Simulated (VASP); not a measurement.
Set up this calculation in VASP 6.6.1, as the native input.

| Quantity | Value |
| --- | --- |
| Task | single point |
| Functional | LDA |
| Potentials or basis | VASP PAW LDA potentials, release 64 (Sb) |
| Cutoff | 400 eV |
| k mesh | 12 × 12 × 1 |
| Occupations | gaussian, width 0.04 eV |
| Spin | no spin polarisation |
| Dipole correction | yes |
| Further INCAR settings | ALGO = Normal; EDIFF = 1e-06; NBANDS = 12; NELMDL = -8 |

The structure of Sb lies in POSCAR:

```
Sb
1.0
    3.9926391776      0.0000000000      0.0000000000
   -1.9963195888      3.4577269559      0.0000000000
    0.0000000000      0.0000000000     26.4000000000
Sb
2
Direct
    0.3333333333      0.6666666667      0.2839688324
    0.6666666667      0.3333333333      0.3458024895
```

The input as run:

INCAR

```
  PREC = Accurate
  ENCUT = 400
  EDIFF = 1E-6
  ISMEAR = 0
  SIGMA = 0.04
  LREAL = F
  LASPH = T
  NELM = 120
  ALGO = Normal
  ISIF = 2
  LWAVE = F
  LCHARG = F
  LDIPOL = T
  IDIPOL = 3
  DIPOL = 0.5 0.5 0.315
  GGA = CA
  NBANDS = 12
  GGA_COMPAT = F
  NELMDL = -8
```

KPOINTS

```
Automatic mesh
0
Gamma
  12 12 1
```

Potentials or basis: VASP PAW LDA potentials, release 64 (Sb).

Launch:

```sh
$ cat potpaw_LDA.64/Sb/POTCAR > POTCAR
$ mpirun -np 1 vasp_std > vasp.out
```

Results of the run:

| Item | Value |
| --- | --- |
| Largest force | 0.135 eV/Å |
| Band gap on the k mesh | 1.06 eV (least direct gap 1.70 eV) |

Caveat: spin-orbit coupling is left out, which moves the levels of the heavy elements.

Wall time 2.5 min on 1 thread of Intel Xeon 8481C, with other jobs on the host, peak memory 0.29 GiB.
